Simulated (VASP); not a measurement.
# As3I (P4/mmm) in VASP: further runs

As3I is run at these levels: PBE; tasks: single point, relaxation of cell and atoms.

Program: VASP 6.6.1. These are calculated values, not measurements. Logs are shortened: lines on timing, memory, paths and dates and some standing lists are left out, and cuts for length are marked.

## 1. The cell of the first run

It takes space group P4/mmm (No. 123, tetragonal). The conventional cell has a = 4.911 Å, b = 4.911 Å, c = 3.700 Å, α = 90.00°, β = 90.00°, γ = 90.00°. As (site symmetry mmm) has 10 As at 3.07 to 3.70 Å and 4 I at 3.07 Å within 4.0 Å. Within 4.0 Å of As (site symmetry 4/mmm) lie 10 As at 3.07 to 3.70 Å and 4 I at 3.47 Å. Within 4.0 Å of I (site symmetry 4/mmm) lie 12 As at 3.07 to 3.47 Å and 2 I at 3.70 Å.

## 2. Single point, PBE

Contents of INCAR:

```
PREC = Accurate ; ENCUT = 520
EDIFF = 1E-6 ; ISMEAR = 0
SIGMA = 0.1 ; LREAL = False
LASPH = True ; NELM = 60
ALGO = Normal ; ISIF = 2
LWAVE = False ; LCHARG = False
GGA = PE ; NBANDS = 19
```

Contents of KPOINTS:

```
regular mesh
0
Gamma
  4 4 4
```

Contents of POSCAR:

```
As3I
1.0
    4.9108450993      0.0000000000      0.0000000000
    0.0000000000      4.9108450993      0.0000000000
    0.0000000000      0.0000000000      3.7000376190
As I
3 1
Direct
    0.0000000000      0.5000000000      0.5000000000
    0.5000000000      0.0000000000      0.5000000000
    0.5000000000      0.5000000000      0.0000000000
    0.0000000000      0.0000000000      0.0000000000
```

Potentials or basis: VASP PAW PBE potentials, release 64 (As, I).

Launch:

```bash
> cat potpaw_PBE.64/As/POTCAR potpaw_PBE.64/I/POTCAR > POTCAR
> mpirun -np 1 vasp_std > vasp.out
```

OUTCAR:

```text
PREC = Accurate
   ENCUT = 520
   EDIFF = 1E-6
   ISMEAR = 0
   LREAL = False
   LASPH = True
   NELM = 60
   ISIF = 2
   GGA = PE

 ion  position               nearest neighbor table
   1  0.000  0.500  0.500-   4 3.07   4 3.07   4 3.07   4 3.07
   2  0.500  0.000  0.500-   4 3.07   4 3.07   4 3.07   4 3.07
   3  0.500  0.500  0.000-
   4  0.000  0.000  0.000-   1 3.07   2 3.07   1 3.07   2 3.07   1 3.07   1 3.07   2 3.07   2 3.07

  LATTYP: Found a simple tetragonal cell.
 ALAT       =     4.9108450993
 C/A-ratio  =     0.7534421356

  Lattice vectors:

 A1 = (   4.9108450993,   0.0000000000,   0.0000000000)
 A2 = (   0.0000000000,   4.9108450993,   0.0000000000)
 A3 = (   0.0000000000,   0.0000000000,   3.7000376190)

Analysis of symmetry for initial positions (statically):
=====================================================================
 Subroutine PRICEL returns:
 Original cell was already a primitive cell.

 Routine SETGRP: Setting up the symmetry group for a
 simple tetragonal supercell.

 Subroutine GETGRP returns: Found 16 space group operations
 (whereof 16 operations were pure point group operations)
 out of a pool of 16 trial point group operations.

The static configuration has the point symmetry D_4h.

Analysis of symmetry for dynamics (positions and initial velocities):
=====================================================================
 Subroutine PRICEL returns:
 Original cell was already a primitive cell.

 Routine SETGRP: Setting up the symmetry group for a
 simple tetragonal supercell.

 Subroutine GETGRP returns: Found 16 space group operations
 (whereof 16 operations were pure point group operations)
 out of a pool of 16 trial point group operations.

The dynamic configuration has the point symmetry D_4h.

 Subroutine INISYM returns: Found 16 space group operations
 (whereof 16 operations are pure point group operations),
 and found     1 'primitive' translations

----------------------------------------------------------------------------------------

                                     Primitive cell

  volume of cell :      89.2316

  direct lattice vectors                    reciprocal lattice vectors
     4.910845099  0.000000000  0.000000000     0.203630939  0.000000000  0.000000000
     0.000000000  4.910845099  0.000000000     0.000000000  0.203630939  0.000000000
     0.000000000  0.000000000  3.700037619     0.000000000  0.000000000  0.270267522

  length of vectors
     4.910845099  4.910845099  3.700037619     0.203630939  0.203630939  0.270267522

  position of ions in fractional coordinates (direct lattice)
     0.000000000  0.500000000  0.500000000
     0.500000000  0.000000000  0.500000000
     0.500000000  0.500000000  0.000000000
     0.000000000  0.000000000  0.000000000

  ion indices of the primitive-cell ions
   primitive index   ion index
                 1           1
                 2           2
                 3           3
                 4           4

----------------------------------------------------------------------------------------

 KPOINTS: regular mesh

Automatic generation of k-mesh.
 Grid dimensions read from file:
 generate k-points for:    4    4    4

 Generating k-lattice:

  Cartesian coordinates                     Fractional coordinates (reciprocal lattice)
     0.050907735  0.000000000  0.000000000     0.250000000  0.000000000  0.000000000
     0.000000000  0.050907735  0.000000000     0.000000000  0.250000000  0.000000000
     0.000000000  0.000000000  0.067566881     0.000000000  0.000000000  0.250000000

  Length of vectors
     0.050907735  0.050907735  0.067566881

  Shift w.r.t. Gamma in fractional coordinates (k-lattice)
     0.000000000  0.000000000  0.000000000

 Subroutine IBZKPT returns following result:
 ===========================================

 Found     18 irreducible k-points:

 Following reciprocal coordinates:
            Coordinates               Weight
  0.000000  0.000000  0.000000      1.000000
  0.250000  0.000000  0.000000      4.000000
  0.500000  0.000000  0.000000      2.000000
  0.250000  0.250000  0.000000      4.000000
  0.500000  0.250000  0.000000      4.000000
  0.500000  0.500000  0.000000      1.000000
[... 10 lines left out ...]
  0.500000  0.250000  0.500000      4.000000
  0.500000  0.500000  0.500000      1.000000
   k-points           NKPTS =     18   k-points in BZ     NKDIM =     18   number of bands    NBANDS=     19
   number of dos      NEDOS =    301   number of ions     NIONS =      4
   total plane-waves  NPLWV =  44800
   dimension x,y,z NGX =    40 NGY =   40 NGZ =   28
   dimension x,y,z NGXF=    80 NGYF=   80 NGZF=   56
   ions per type =               3   1
   NGX,Y,Z   is equivalent  to a cutoff of  13.54, 13.54, 12.58 a.u.
   NGXF,Y,Z  is equivalent  to a cutoff of  27.08, 27.08, 25.16 a.u.
 SYSTEM =  unknown system
   PREC   = accura    normal or accurate (medium, high low for compatibility)
   ISTART =      0    job   : 0-new  1-cont  2-samecut
   ICHARG =      2    charge: 1-file 2-atom 10-const
   ISPIN  =      1    spin polarized calculation?
   LNONCOLLINEAR =      F non collinear calculations
   LSORBIT =      F    spin-orbit coupling
   LASPH  =      T    aspherical Exc in radial PAW
   ENCUT  =  520.0 eV  38.22 Ry    6.18 a.u.   9.13  9.13  6.88*2*pi/ulx,y,z
   NELM   =     60;   NELMIN=  2; NELMDL= -5     # of ELM steps
   EDIFF  = 0.1E-05   stopping-criterion for ELM
   LREAL  =      F    real-space projection
   EDIFFG = 0.1E-04   stopping-criterion for IOM
   NSW    =      0    number of steps for IOM
   IBRION =     -1    ionic relax: 0-MD 1-quasi-New 2-CG
   NFREE  =      0    steps in history (QN), initial steepest desc. (CG)
   ISIF   =      2    stress and relaxation
   ISYM   =      2    0-nonsym 1-usesym 2-fastsym
   POTIM  = 0.5000    time-step for ionic-motion
   TEBEG  =    0.0;   TEEND  =   0.0 temperature during run
   PSTRESS=    0.0 pullay stress
   NELECT =      22.0000    total number of electrons
   NUPDOWN=      -1.0000    fix difference up-down
   EMIN   =  10.00;   EMAX   =-10.00  energy-range for DOS
   EFERMI =   0.00;   METHOD = LEGACY
   ISMEAR =     0;   SIGMA  =   0.10  broadening in eV -4-tet -1-fermi 0-gaus
   EFERMI_NEDOS =   21; number of points for ismear=-14 and -15
   IALGO  =     38    algorithm
   IMIX   =      4    mixing-type and parameters
     AMIX     =   0.40;   BMIX     =  1.00
     AMIX_MAG =   1.60;   BMIX_MAG =  1.00
  volume/ion in A,a.u.               =      22.31       150.54
  Fermi-wavevector in a.u.,A,eV,Ry     =   1.026541  1.939881 14.337627  1.053786
  Thomas-Fermi vector in A             =   2.160439
   LORBIT       =      0    0 simple, 1 ext, 2 COOP (PROOUT), +10 PAW based schemes
   GGA     = PE    functional components
   LHFCALC =     F    Hartree Fock is set to
   AEXX    =    0.0000 exact exchange contribution
   IVDW    =     0    specifies the selected vdW correction
   LEPSILON=     F    determine dielectric tensor
   LRPA    =     F    only Hartree local field effects (RPA)
 non-spin polarized calculation
 Gauss-broadening in eV      SIGMA  =   0.10
  energy-cutoff  :      520.00
  volume of cell :       89.23
 maximum number of plane-waves:      2422
 NGX is ok and might be reduce to    40

 number of electron      21.9999996 magnetization

 Free energy of the ion-electron system (eV)
  ---------------------------------------------------
  ext. energy  EPLUGINS =         0.00000000
  ---------------------------------------------------
  free energy    TOTEN  =       -12.60641037 eV

  energy without entropy =      -12.58298995  energy(sigma->0) =      -12.59470016

 E-fermi :   6.5868     XC(G=0): -10.3907

 val. band max:        6.5507075085   @ k =   0.5000   0.2500   0.0000
 cond. band min:       6.6017081004   @ k =   0.2500   0.2500   0.2500
 fundamental gap:      0.0510005919
 Fermi energy:         6.5868113659

 k-point     1 :       0.0000    0.0000    0.0000
  band No.  band energies     occupation
      1      -8.8910      2.00000
      2      -4.7905      2.00000
      3      -3.5333      2.00000
      4      -1.3579      2.00000
      5       0.1411      2.00000
      6       0.1411      2.00000
[... 11 lines left out ...]
     18      10.9004      0.00000
     19      12.6086      0.00000

 k-point     2 :       0.2500    0.0000    0.0000
  band No.  band energies     occupation
      1      -8.6585      2.00000
      2      -5.3497      2.00000
      3      -3.7368      2.00000
      4      -1.8314      2.00000
      5       0.4353      2.00000
      6       1.8130      2.00000
[... 11 lines left out ...]
     18      11.9315      0.00000
     19      13.1077      0.00000

 k-point     3 :       0.5000    0.0000    0.0000
  band No.  band energies     occupation
      1      -8.3348      2.00000
      2      -6.0718      2.00000
      3      -3.5010      2.00000
      4      -2.3958      2.00000
      5       0.9135      2.00000
      6       2.4816      2.00000
[... 11 lines left out ...]
     18      13.6573      0.00000
     19      14.3369      0.00000

 k-point     4 :       0.2500    0.2500    0.0000
  band No.  band energies     occupation
      1      -8.4405      2.00000
      2      -5.3125      2.00000
      3      -4.4291      2.00000
      4      -2.5159      2.00000
      5       1.9187      2.00000
      6       2.0773      2.00000
[... 275 lines left out ...]
     18      14.7509      0.00000
     19      16.2171      0.00000

 k-point    17 :       0.5000    0.2500    0.5000
  band No.  band energies     occupation
      1      -7.2086      2.00000
      2      -4.0973      2.00000
      3      -3.9679      2.00000
      4      -3.6918      2.00000
      5       0.1970      2.00000
      6       0.7390      2.00000
[... 11 lines left out ...]
     18      14.3364      0.00000
     19      14.4577      0.00000

 k-point    18 :       0.5000    0.5000    0.5000
  band No.  band energies     occupation
      1      -7.1363      2.00000
      2      -3.8335      2.00000
      3      -3.8335      2.00000
      4      -3.4801      2.00000
      5      -0.6559      2.00000
      6      -0.0019      2.00000
[... 11 lines left out ...]
     18      13.3083      0.00000
     19      13.3084      0.00000

------------------------ aborting loop because EDIFF is reached ----------------------------------------

  FORCE on cell =-STRESS in cart. coord.  units (eV):
  Direction    XX          YY          ZZ          XY          YZ          ZX
  --------------------------------------------------------------------------------------
  -------------------------------------------------------------------------------------
  Total       -0.0430130     -0.0430130     -0.0035870      0.0000000      0.0000000      0.0000000
  in kB       -0.7723093     -0.7723093     -0.0644052      0.0000000      0.0000000      0.0000000
  external PRESSURE =      -0.5363413 kB  Pullay stress =       0.0000000 kB

 VOLUME and BASIS-vectors are now :
 -----------------------------------------------------------------------------
  energy-cutoff  :      520.00
  volume of cell :       89.23
      direct lattice vectors                 reciprocal lattice vectors
     4.910845099  0.000000000  0.000000000     0.203630939  0.000000000  0.000000000
     0.000000000  4.910845099  0.000000000     0.000000000  0.203630939  0.000000000
     0.000000000  0.000000000  3.700037619     0.000000000  0.000000000  0.270267522

 POSITION                                       TOTAL-FORCE (eV/Angst)
 -----------------------------------------------------------------------------------
      0.00000      2.45542      1.85002         0.000000      0.000000      0.000000
      2.45542      0.00000      1.85002         0.000000      0.000000      0.000000
      2.45542      2.45542      0.00000         0.000000      0.000000      0.000000
      0.00000      0.00000      0.00000         0.000000      0.000000      0.000000
 -----------------------------------------------------------------------------------
    total drift:                                0.000000      0.000000     -0.000000

  FREE ENERGIE OF THE ION-ELECTRON SYSTEM (eV)
  ---------------------------------------------------
  free  energy   TOTEN  =       -12.6064103722 eV

  energy  without entropy=      -12.5829899533  energy(sigma->0) =      -12.59470016
```

Run time: 21 s. Hardware: 1 thread of Intel Xeon Platinum 8488C (Sapphire Rapids), shared host; peak memory 0.21 GiB.

What came out:

```yaml
Free_energy: -12.6064 eV
Pressure: -0.1 GPa
Band_gap_on_the_k_mesh: zero (bands 11 and 12 overlap by 2.74 eV)
```

Levels at points of the mesh, in eV from the Fermi level:
```csv
k point,band 9,band 10,band 11,band 12,band 13,band 14
"(0.00, 0.00, 0.00)",-2.29,0.04,0.82,2.19,2.19,3.13
"(0.50, 0.00, 0.00)",-1.37,-0.91,-0.26,-0.26,1.41,2.35
"(0.50, 0.50, 0.00)",-1.00,-0.22,-0.22,0.23,0.36,0.36
"(0.00, 0.00, 0.50)",-3.13,-2.79,-0.81,-0.67,-0.04,-0.04
"(0.50, 0.00, 0.50)",-3.50,-2.04,-1.56,-1.52,1.58,1.85
"(0.50, 0.50, 0.50)",0.43,0.43,1.22,1.66,2.57,3.37
```

Caveat: the k points lie up to 0.42 Å⁻¹ apart, too coarse for converged energies and pressures of a metal; spin-orbit coupling is left out, which moves the levels of the heavy elements.

## 3. Single point, PBE

This run uses another cell than the first one, of 22.42 Å³/atom.

Contents of INCAR:

```
SYSTEM = As3I
PREC = Accurate ; ENCUT = 520
EDIFF = 1E-6 ; ISMEAR = 0
SIGMA = 0.1 ; LREAL = .FALSE.
LASPH = .TRUE. ; NELM = 80
ALGO = Normal ; ISIF = 2
LWAVE = .FALSE. ; LCHARG = .FALSE.
GGA = PE ; NBANDS = 19
```

Contents of KPOINTS:

```
Automatic mesh
0
G
  4 4 6
  0 0 0
```

Contents of POSCAR:

```
As3I
1.0
    4.9838679442      0.0000000000      0.0000000000
    0.0000000000      4.9838679442      0.0000000000
    0.0000000000      0.0000000000      3.6104613427
As I
3 1
Direct
    0.0000000000      0.5000000000      0.5000000000
    0.5000000000      0.0000000000      0.5000000000
    0.5000000000      0.5000000000      0.0000000000
    0.0000000000      0.0000000000      0.0000000000
```

Potentials or basis: VASP PAW PBE potentials, release 64 (As, I).

Launch:

```bash
> cat potpaw_PBE.64/As/POTCAR potpaw_PBE.64/I/POTCAR > POTCAR
> mpirun -np 1 vasp_std > vasp.out
```

It took 32 s on 1 thread of Intel Xeon Platinum 8488C (Sapphire Rapids), shared host; peak memory 0.21 GiB.

Results (log left out):

```yaml
Free_energy: -12.7801 eV
Pressure: -0.1 GPa
Band_gap_on_the_k_mesh: zero (bands 11 and 12 overlap by 2.52 eV)
```

Stress tensor (GPa, compression positive):
```
-0.14  0.00  0.00
 0.00 -0.14  0.00
 0.00  0.00  0.05
```

Levels at points of the mesh, in eV from the Fermi level:
| k point | band 7 | band 8 | band 9 | band 10 | band 11 | band 12 | band 13 | band 14 | band 15 | band 16 |
| --- | --- | --- | --- | --- | --- | --- | --- | --- | --- | --- |
| (0.00, 0.00, 0.00) | -3.49 | -2.56 | -2.56 | 0.22 | 0.97 | 2.41 | 2.41 | 3.15 | 3.43 | 4.11 |
| (0.50, 0.00, 0.00) | -2.81 | -2.53 | -1.08 | -1.04 | -0.22 | -0.12 | 1.51 | 2.48 | 2.66 | 3.92 |
| (0.50, 0.50, 0.00) | -2.23 | -1.54 | -0.91 | 0.03 | 0.03 | 0.13 | 0.16 | 0.16 | 0.54 | 0.64 |
| (0.00, 0.00, 0.50) | -4.28 | -3.14 | -3.14 | -2.97 | -1.04 | -0.96 | -0.17 | -0.17 | 0.31 | 0.31 |
| (0.50, 0.00, 0.50) | -4.02 | -3.86 | -3.60 | -2.13 | -1.59 | -1.52 | 1.31 | 1.61 | 2.48 | 2.55 |
| (0.50, 0.50, 0.50) | -6.57 | -5.50 | 0.19 | 0.19 | 0.95 | 1.44 | 2.34 | 3.17 | 3.17 | 3.59 |

Caveat: spin-orbit coupling is left out, which moves the levels of the heavy elements.

(Part 1 of 2 ends here.)

The gap in the log of VASP goes by the Fermi energy; the results here count the filled bands.